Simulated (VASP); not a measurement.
# H (P1) in VASP: single point with PBE

Aim: the single point of H with PBE.

Everything below comes from runs of VASP 6.6.1. Logs are shortened: lines on timing, memory, paths and dates and some standing lists are left out, and cuts for length are marked.

## (1) The cell of the first run

The typed cell holds 27 atoms: a = 9.000 Å, b = 9.000 Å, c = 9.000 Å, α = 90.00°, β = 90.00°, γ = 90.00°.

## (2) Single point, PBE, collinear spin

Contents of INCAR:

```
SYSTEM = H
PREC = Accurate
ENCUT = 500
EDIFF = 1E-6
ISMEAR = 0
SIGMA = 0.05
LREAL = .FALSE.
LASPH = .TRUE.
NELM = 200
ALGO = Normal
ISIF = 2
LWAVE = .FALSE.
LCHARG = .TRUE.
ISPIN = 2
MAGMOM = 0.9 0.9 0.9 0.9 0.9 0.9 0.9 0.9 0.9 0.9 0.9 0.9 0.9 0.9 0.9 0.9 0.9 0.9 0.9 0.9 0.9 0.9 0.9 0.9 0.9 0.9 0.9
LORBIT = 11
GGA = PE
LELF = .TRUE.
LVHAR = .TRUE.
NBANDS = 36
GGA_COMPAT = .FALSE.
```

Contents of KPOINTS:

```
Automatic mesh
0
G
  1 1 1
  0 0 0
```

Contents of POSCAR:

```
H
1.0
    9.0000000000      0.0000000000      0.0000000000
    0.0000000000      9.0000000000      0.0000000000
    0.0000000000      0.0000000000      9.0000000000
H
27
Direct
    0.9972860000      0.0050330000      0.0043310000
    0.9988660000      0.0010120000      0.3293820000
    0.0028090000      0.0000070000      0.6667150000
    0.0032380000      0.3309980000      0.0010560000
    0.9974740000      0.3326370000      0.3359730000
    0.9950030000      0.3312870000      0.6696560000
    0.0015320000      0.6653880000      0.0016750000
    0.0016430000      0.6668910000      0.3309060000
    0.0012520000      0.6695320000      0.6647840000
    0.3370540000      0.0013160000      0.0023400000
    0.3289760000      0.0038190000      0.3359870000
    0.3364850000      0.9983240000      0.6676210000
    0.3339400000      0.3355900000      0.0069030000
    0.3300510000      0.3358870000      0.3323150000
    0.3335410000      0.3357040000      0.6656800000
    0.3319790000      0.6675040000      0.9999310000
    0.3334620000      0.6680090000      0.3336930000
    0.3339640000      0.6667930000      0.6685980000
    0.6689960000      0.9990660000      0.9986900000
    0.6653600000      0.0012390000      0.3355920000
    0.6665510000      0.9991650000      0.6658550000
    0.6655590000      0.3326430000      0.9982580000
    0.6673260000      0.3342130000      0.3339860000
    0.6642600000      0.3370640000      0.6688900000
    0.6663970000      0.6682650000      0.0016890000
    0.6666940000      0.6626930000      0.3317650000
    0.6659570000      0.6689040000      0.6693380000
```

Potentials or basis: VASP PAW PBE potentials, release 64 (H).

The run is started by

```sh
$ cat potpaw_PBE.64/H/POTCAR > POTCAR
$ mpirun -np 1 vasp_gam > vasp.out
```

OUTCAR:

```text
SYSTEM = H
   PREC = Accurate
   ENCUT = 500
   EDIFF = 1E-6
   ISMEAR = 0
   LREAL = .FALSE.
   LASPH = .TRUE.
   NELM = 200
   ISIF = 2
   ISPIN = 2
   LORBIT = 11
   GGA = PE

 ion  position               nearest neighbor table
   1  0.997  0.005  0.004-
   2  0.999  0.001  0.329-
   3  0.003  0.000  0.667-
   4  0.003  0.331  0.001-
   5  0.997  0.333  0.336-
   6  0.995  0.331  0.670-
[... 19 lines left out ...]
  26  0.667  0.663  0.332-
  27  0.666  0.669  0.669-

  LATTYP: Found a simple cubic cell.
 ALAT       =     9.0000000000

  Lattice vectors:

 A1 = (   9.0000000000,   0.0000000000,   0.0000000000)
 A2 = (   0.0000000000,   9.0000000000,   0.0000000000)
 A3 = (   0.0000000000,   0.0000000000,   9.0000000000)

Analysis of symmetry for initial positions (statically):
=====================================================================
 Subroutine PRICEL returns:
 Original cell was already a primitive cell.

 Routine SETGRP: Setting up the symmetry group for a
 simple cubic supercell.

 Subroutine GETGRP returns: Found  1 space group operations
 (whereof  1 operations were pure point group operations)
 out of a pool of 48 trial point group operations.

The static configuration has the point symmetry C_1 .

Analysis of symmetry for dynamics (positions and initial velocities):
=====================================================================
 Subroutine PRICEL returns:
 Original cell was already a primitive cell.

 Routine SETGRP: Setting up the symmetry group for a
 simple cubic supercell.

 Subroutine GETGRP returns: Found  1 space group operations
 (whereof  1 operations were pure point group operations)
 out of a pool of 48 trial point group operations.

The dynamic configuration has the point symmetry C_1 .

Analysis of structural, dynamic, and magnetic symmetry:
=====================================================================
 Subroutine PRICEL returns:
 Original cell was already a primitive cell.

 Routine SETGRP: Setting up the symmetry group for a
 simple cubic supercell.

 Subroutine GETGRP returns: Found  1 space group operations
 (whereof  1 operations were pure point group operations)
 out of a pool of 48 trial point group operations.

The overall configuration has the point symmetry C_1 .

 Subroutine INISYM returns: Found  1 space group operations
 (whereof  1 operations are pure point group operations),
 and found     1 'primitive' translations

----------------------------------------------------------------------------------------

[... 162 lines left out ...]
  ---------------------------------------------------
  free energy    TOTEN  =       -29.12371031 eV

  energy without entropy =      -29.12371031  energy(sigma->0) =      -29.12371031

 E-fermi :  -5.5854     XC(G=0):   2.6668

 val. band max:       -5.8522530697   @ k =   0.0000   0.0000   0.0000
 cond. band min:       1.9207621874   @ k =   0.0000   0.0000   0.0000
 fundamental gap:      7.7730152572
 Fermi energy:        -5.5854265470

 spin component 1

 k-point     1 :       0.0000    0.0000    0.0000
  band No.  band energies     occupation
      1      -8.3236      1.00000
      2      -7.4099      1.00000
      3      -7.3986      1.00000
      4      -7.3898      1.00000
      5      -7.3861      1.00000
      6      -7.3823      1.00000
[... 17 lines left out ...]
     24      -5.8787      1.00000
     25      -5.8728      1.00000
 Fermi energy:        -5.5854265470

 spin component 2

 k-point     1 :       0.0000    0.0000    0.0000
  band No.  band energies     occupation
      1       8.5615      0.00000
      2      10.0617      0.00000
      3      10.1289      0.00000
      4      10.1752      0.00000
      5      10.2202      0.00000
      6      10.2777      0.00000
[... 17 lines left out ...]
     24      13.6965      0.00000
     25      13.7178      0.00000
 [bands above 25 left out]

------------------------ aborting loop because EDIFF is reached ----------------------------------------

  FORCE on cell =-STRESS in cart. coord.  units (eV):
  Direction    XX          YY          ZZ          XY          YZ          ZX
  --------------------------------------------------------------------------------------
  -------------------------------------------------------------------------------------
  Total        3.1655063      3.1667616      3.1699553      0.0012700     -0.0019234      0.0011023
  in kB        6.9570677      6.9598267      6.9668456      0.0027911     -0.0042272      0.0024225
  external PRESSURE =       6.9612467 kB  Pullay stress =       0.0000000 kB

 VOLUME and BASIS-vectors are now :
 -----------------------------------------------------------------------------
  energy-cutoff  :      500.00
  volume of cell :      729.00
      direct lattice vectors                 reciprocal lattice vectors
     9.000000000  0.000000000  0.000000000     0.111111111  0.000000000  0.000000000
     0.000000000  9.000000000  0.000000000     0.000000000  0.111111111  0.000000000
     0.000000000  0.000000000  9.000000000     0.000000000  0.000000000  0.111111111

 POSITION                                       TOTAL-FORCE (eV/Angst)
 -----------------------------------------------------------------------------------
      8.97557      0.04530      0.03898         0.011958     -0.015080     -0.014835
      8.98979      0.00911      2.96444        -0.004311     -0.003883      0.013773
      0.02528      0.00006      6.00043        -0.001418      0.000884      0.000364
      0.02914      2.97898      0.00950        -0.006085      0.010265      0.003041
      8.97727      2.99373      3.02376         0.002349      0.003138      0.000260
      8.95503      2.98158      6.02690         0.007104      0.007183     -0.001725
[... 19 lines left out ...]
      6.00025      5.96424      2.98588         0.002061      0.010470      0.008360
      5.99361      6.02014      6.02404         0.004130     -0.001388     -0.005379
 -----------------------------------------------------------------------------------
    total drift:                               -0.000174     -0.000022     -0.000084

  FREE ENERGIE OF THE ION-ELECTRON SYSTEM (eV)
  ---------------------------------------------------
  free  energy   TOTEN  =       -29.1237103092 eV

  energy  without entropy=      -29.1237103092  energy(sigma->0) =      -29.12371031

 total charge

# of ion       s       p       d       tot
------------------------------------------
    1        0.385   0.000   0.000   0.385
    2        0.385   0.000   0.000   0.385
    3        0.385   0.000   0.000   0.385
    4        0.385   0.000   0.000   0.385
    5        0.385   0.000   0.000   0.385
    6        0.385   0.000   0.000   0.385
[... 19 lines left out ...]
   26        0.385   0.000   0.000   0.385
   27        0.385   0.000   0.000   0.385
--------------------------------------------------
tot         10.398   0.005   0.000  10.403

 magnetization (x)

# of ion       s       p       d       tot
------------------------------------------
    1        0.385   0.000   0.000   0.385
    2        0.385   0.000   0.000   0.385
    3        0.385   0.000   0.000   0.385
    4        0.385   0.000   0.000   0.385
    5        0.385   0.000   0.000   0.385
    6        0.385   0.000   0.000   0.385
[... 19 lines left out ...]
   26        0.385   0.000   0.000   0.385
   27        0.385   0.000   0.000   0.385
--------------------------------------------------
tot         10.398   0.005   0.000  10.403
```

OSZICAR:

```text
N       E                     dE             d eps       ncg     rms          rms(c)
DAV:   1     0.723607154778E+02    0.72361E+02   -0.84769E+03   144   0.523E+02
DAV:   2    -0.823864608629E+01   -0.80599E+02   -0.56557E+02   216   0.740E+01
[... 21 lines left out ...]
DAV:  24    -0.291236524981E+02   -0.26359E-04   -0.17868E-10   136   0.550E-05    0.136E-05
DAV:  25    -0.291236635630E+02   -0.11065E-04   -0.12180E-10   136   0.496E-05    0.120E-05
DAV:  26    -0.291236954490E+02   -0.31886E-04   -0.20806E-10   136   0.552E-05    0.104E-05
DAV:  27    -0.291237021970E+02   -0.67480E-05   -0.93641E-11   128   0.394E-05    0.801E-06
DAV:  28    -0.291237102354E+02   -0.80384E-05   -0.51905E-11   136   0.286E-05    0.778E-06
DAV:  29    -0.291237103092E+02   -0.73780E-07   -0.55058E-11   136   0.217E-05
   1 F= -.29123710E+02 E0= -.29123710E+02  d E =-.624752E-14  mag=    27.0000
```

stdout:

```text
POSCAR found type information on POSCAR H
 POSCAR found :  1 types and      27 ions
 scaLAPACK will be used
 -----------------------------------------------------------------------------
|                                                                             |
|                                                                             |
|     You have a (more or less) 'large supercell' and for larger cells it     |
|     might be more efficient to use real-space projection operators.         |
|     Therefore, try LREAL= Auto in the INCAR file.                           |
|     Mind: For very accurate calculation, you might also keep the            |
|     reciprocal projection scheme (i.e. LREAL=.FALSE.).                      |
|                                                                             |
 -----------------------------------------------------------------------------

 LDA part: xc-table for (Slater+PW92), standard interpolation
 POSCAR, INCAR and KPOINTS ok, starting setup
 FFT: planning ... GRIDC
 FFT: planning ... GRID_SOFT
 FFT: planning ... GRID
 WAVECAR not read
 entering main loop
```

Run time: 3 min. Hardware: 1 thread of Intel Xeon 8481C, shared host; peak memory 0.89 GiB.

Results:

```
Free energy                                           : -29.1237 eV
Pressure                                              : 0.7 GPa
Largest force                                         : 0.024 eV/Å
Net moment                                            : 27.00 μB per cell
Site moments                                          : H +0.39 μB
Valence electrons inside the program's atomic spheres : H 0.39
```

Forces in eV/Å, atoms in the order of the input:
```
H    0.012 -0.015 -0.015
H   -0.004 -0.004  0.014
H   -0.001  0.001  0.000
H   -0.006  0.010  0.003
H    0.002  0.003  0.000
H    0.007  0.007 -0.002
H   -0.006  0.005 -0.009
H   -0.003  0.000  0.005
H   -0.003 -0.008  0.002
H   -0.008  0.000 -0.001
H    0.006 -0.003 -0.001
H   -0.004  0.006  0.004
H    0.002 -0.002 -0.017
H    0.005  0.000  0.010
H   -0.009 -0.007  0.008
H    0.004  0.003  0.002
H    0.003  0.005  0.002
H   -0.001  0.000 -0.004
H   -0.004  0.002  0.004
H   -0.004 -0.006 -0.007
H    0.008  0.009  0.002
H    0.006  0.002  0.006
H   -0.008 -0.006 -0.001
H   -0.001 -0.006 -0.006
H    0.001 -0.005 -0.002
H    0.002  0.010  0.008
H    0.004 -0.001 -0.005
```

Levels at points of the mesh, in eV from the Fermi level:
Spin up:
```
           k point  band 25  band 26  band 27  band 28  band 29
(0.00, 0.00, 0.00)    -0.29    -0.28    -0.27     7.51     7.52
```
Spin down:
```
           k point  band 1  band 2  band 3  band 4
(0.00, 0.00, 0.00)   14.15   15.65   15.71   15.76
```

Caveat: the k points lie up to 0.70 Å⁻¹ apart; the nearest neighbours stand farther apart than a usual bond.
